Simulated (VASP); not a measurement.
FeO:

```
Fe O
1.0
     3.04589    0.00000    0.00000
     0.00000    3.04589    0.00000
     0.00000    0.00000    5.46421
Fe O
2 2
Direct
  0.50000 0.00000 0.50000
  0.00000 0.50000 0.00000
  0.50000 0.50000 0.25000
  0.50000 0.50000 0.75000
```

Base run:

```yaml
Program: VASP 6.6.1
Functional: PBEsol
Potentials_or_basis: VASP PAW PBE potentials, release 64 (Fe, O)
Cutoff: 520 eV
k_mesh: 9 × 9 × 5
Occupations: fermi-dirac, width 0.05 eV
Spin: collinear spin, ferromagnetic start
Starting_moments: "[4.5, 4.5, 0.0, 0.0] μB"
```

Its results: pressure -15.9 GPa.

Task: The run is repeated on the same cell with these changes: spin from collinear spin, ferromagnetic start to no spin polarisation; further incar settings from ALGO = Normal; EDIFF = 1e-06; NBANDS = 26 to ALGO = Normal; EDIFF = 1e-06; NBANDS = 22. What comes out?

Result: Pressure -36.9 GPa.

Caveats: the PAW data sets were made with another functional, which shifts forces and pressure a little; the cell stands under tension (at least some runs); the run started ferromagnetic, and an antiferromagnetic order may lie lower in energy (at least some runs); the stress differs along the axes, from -42 to -34 GPa (at least some runs).

Run times: of two timed runs behind this (PBEsol single point; inputs of 4 atoms), the shorter needed 22 s of wall time and the longer 50 s, on one MPI rank of Intel Xeon 6975P-C (Granite Rapids). Launch command: `mpirun -np 1 vasp_std > vasp.out`. The hosts were shared, so the times are rough.
